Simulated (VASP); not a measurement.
A run of VASP 6.6.1:

The input INCAR:

```
SYSTEM = AlNi3
  ALGO = Fast
  EDIFF = 1E-6
  ENCUT = 520
  GGA = PS
  ISIF = 2
  ISMEAR = 0
  LASPH = .TRUE.
  LCHARG = .TRUE.
  LELF = .TRUE.
  LREAL = .FALSE.
  LVHAR = .TRUE.
  LWAVE = .FALSE.
  NBANDS = 24
  NELM = 100
  PREC = Accurate
  SIGMA = 0.15
```

The input KPOINTS:

```
k-points
0
G
  14 14 14
  0 0 0
```

File POSCAR:

```
AlNi3
1.0
    0.0694530974      2.8775298104      2.8775298104
    2.8775298104      0.0694530974      2.8775298104
    2.8775298104      2.8775298104      0.0694530974
Al Ni
1 3
Direct
    0.5000000000      0.5000000000      0.5000000000
    0.2500000000      0.2500000000      0.2500000000
    0.0000000000      0.0000000000      0.0000000000
    0.7500000000      0.7500000000      0.7500000000
```

Potentials or basis: VASP PAW PBE potentials, release 64 (Al, Ni).

Launch:

```bash
$ cat potpaw_PBE.64/Al/POTCAR potpaw_PBE.64/Ni/POTCAR > POTCAR
$ mpirun -np 1 vasp_std > vasp.out
```

Hardware: 1 thread of Oxide Virtual Turin-like Processor, on a shared host.

Task: Estimate the wall time of this run.

Result: Run time: 3.4 min on 1 thread of Oxide Virtual Turin-like Processor (shared host), peak memory 0.34 GiB. Counts: scf iterations 16, k points 288.
